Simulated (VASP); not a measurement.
Write the native input for VASP 6.6.1 that does the following.

| Property | Result |
| --- | --- |
| Task | relaxation of cell and atoms |
| Functional | PBE |
| Potentials or basis | VASP PAW PBE potentials, release 64 (V_sv, Mo_sv, S) |
| Cutoff | 600 eV |
| k mesh | 6 × 6 × 2 |
| Occupations | gaussian, width 0.1 eV |
| Spin | collinear spin, ferromagnetic start |
| Starting moments | [2.0, 1.0, 0.0, 0.0, 0.0, 0.0] μB |
| Dipole correction | no |
| Further INCAR settings | ALGO = Normal; EDIFF = 1e-06; IBRION = 2; EDIFFG = -0.04; NSW = 90; ISIF = 3 |

The structure of VMoS4 lies in POSCAR:

```
VMoS4
1.0
    3.4251380300      0.0000000000      0.0000000000
   -1.7125690100      2.9662565400      0.0000000000
    0.0000000000      0.0000000000     12.4303792300
V Mo S
1 1 4
Direct
    0.0000000000      0.0000000000      0.5000000000
    0.0000000000      0.0000000000      0.0000000000
    0.6666666700      0.3333333300      0.3803116700
    0.6666666700      0.3333333300      0.8803116700
    0.3333333300      0.6666666700      0.1196883300
    0.3333333300      0.6666666700      0.6196883300
```

One way to write it, as run:

INCAR

```
  PREC = Accurate
  ENCUT = 600
  EDIFF = 1E-6
  ISMEAR = 0
  SIGMA = 0.1
  LREAL = F
  LASPH = T
  NELM = 150
  ALGO = Normal
  ISIF = 3
  LWAVE = F
  LCHARG = F
  ISPIN = 2
  MAGMOM = 2 1 0 0 0 0
  LORBIT = 11
  LMAXMIX = 4
  GGA = PE
  IBRION = 2
  NSW = 90
  EDIFFG = -0.04
```

KPOINTS

```
Automatic mesh
0
Gamma
  6 6 2
```

Potentials or basis: VASP PAW PBE potentials, release 64 (V_sv, Mo_sv, S).

Run with:

```sh
$ cat potpaw_PBE.64/V_sv/POTCAR potpaw_PBE.64/Mo_sv/POTCAR potpaw_PBE.64/S/POTCAR > POTCAR
$ mpirun -np 1 vasp_std > vasp.out
```

It gave:

```
Relaxed volume                                        : 18.91 Å³/atom
Relaxed cell                                          : a = 3.188 Å, b = 3.188 Å, c = 12.891 Å, α = 90.00°, β = 90.00°, γ = 120.00°
Space group after relaxing (to 0.1 Å)                 : P-3m1 (No. 164)
Energy gained by relaxing                             : 102.0 meV/atom
Ionic steps                                           : 13
Pressure after relaxing                               : 0.1 GPa
Largest force after relaxing                          : 0.028 eV/Å
Net moment                                            : 0.00 μB per cell
Valence electrons inside the program's atomic spheres : V 11.55; Mo 12.38; S 3.69
```

Caveat: the moments typed at the start vanished in this run; this functional lacks dispersion, which binds layers or chains, so the pressure and a relaxed spacing across them are unreliable.

It took 54 min on 1 thread of Intel Xeon 8259CL, on a shared host, peak memory 0.41 GiB.
